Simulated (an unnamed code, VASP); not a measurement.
# TlRh4: VASP beside the unnamed code

INCAR

```
SYSTEM = TlRh4
PREC     = Accurate       ! precision mode
ENCUT    = 600            ! plane-wave cutoff, eV
EDIFF    = 1E-6           ! SCF threshold, eV
ISMEAR   = 0              ! smearing method
SIGMA    = 0.1            ! smearing width, eV
LREAL    = .FALSE.        ! projectors in reciprocal space
LASPH    = .TRUE.         ! aspherical terms in the spheres
NELM     = 100            ! most SCF steps
ALGO     = Fast           ! electronic algorithm
ISIF     = 3              ! what is computed and relaxed
LWAVE    = .FALSE.        ! write WAVECAR
LCHARG   = .FALSE.        ! write CHGCAR
GGA      = PE             ! functional
IBRION   = 2              ! ionic algorithm
NSW      = 90             ! ionic steps
EDIFFG   = -0.04          ! ionic threshold
```

File KPOINTS:

```
Automatic mesh
0
G
  4 4 4
  0 0 0
```

File POSCAR:

```
TlRh4
1.0
    4.4319133600      0.0000000000      0.0000000000
    0.0000000000      4.4319133600      0.0000000000
    0.0000000000      0.0000000000      4.4319133600
Tl Rh
1 4
Direct
    0.0000000000      0.0000000000      0.0000000000
    0.5000000000      0.0000000000      0.0000000000
    0.0000000000      0.5000000000      0.0000000000
    0.0000000000      0.0000000000      0.5000000000
    0.5000000000      0.5000000000      0.5000000000
```

Input for the unnamed code:

```yaml
crystal:
  lattice:
    - [4.43191336, 0.0, 0.0]
    - [0.0, 4.43191336, 0.0]
    - [0.0, 0.0, 4.43191336]
  atoms:
    - { symbol: Tl, position: [0.0, 0.0, 0.0] }
    - { symbol: Rh, position: [0.5, 0.0, 0.0] }
    - { symbol: Rh, position: [0.0, 0.5, 0.0] }
    - { symbol: Rh, position: [0.0, 0.0, 0.5] }
    - { symbol: Rh, position: [0.5, 0.5, 0.5] }
basis:
  ecutwfc: 420
kpoints:
  mp_grid: { grid: [4, 4, 4] }
hamiltonian:
  xc: pbe
scf:
  occupations: { method: gaussian, width: 0.1 }
  lower_state_search: "off"
output:
  forces: true
  stress: true
  eigenvalues: true
relax:
  adjacent_minimum: "off"
  f_tol: 0.04
  max_steps: 70
  cell: { stress_tol: 0.4 }
```

Alike in both runs: task relaxation of cell and atoms; functional PBE; k mesh 4 × 4 × 4; occupations gaussian, width 0.1 eV; no spin polarisation.

```csv
,VASP,unnamed code
version,VASP 6.6.1,unnamed code
potentials or method,"VASP PAW PBE potentials, release 64 (Tl_d, Rh_pv), cutoff 600 eV","scalar-relativistic, plane waves, PAW"
valence electrons in the cell,73,81
```

|  | VASP | unnamed code | unnamed code less VASP |
| --- | --- | --- | --- |
| gap on the k mesh at the Fermi level, each at its own relaxed structure (eV) | none | none | - |
| relaxed volume (Å³/atom) | 23.28 | 23.22 | -0.063 |
| relaxed length of the cell vector where the two differ most in proportion (Å) | 4.883 | 4.878 | -0.0044 |

A gap of «none» marks a metal or a gap that the smearing closes. VASP's potentials hold 73 valence electrons a cell and the unnamed code's 81, so a difference there can come from the potentials and not from the codes.

Spin-orbit coupling is off throughout. Noted on VASP's run: the volume moved by over 15 %.

Cost of the runs:

- unnamed code: 26 s of wall time on 1 thread of an Intel Xeon Platinum 8488C (Sapphire Rapids), started by `dft run input.yaml --threads 1 --pin off --max-ram 2560MiB --backend cpu --events-out ev --progress --plain --runs-dir out`.

Each time is that of a single run on a shared host, so it is rough. The unnamed code's time covers its whole relaxation, of 8 steps. The unnamed code was a development build.
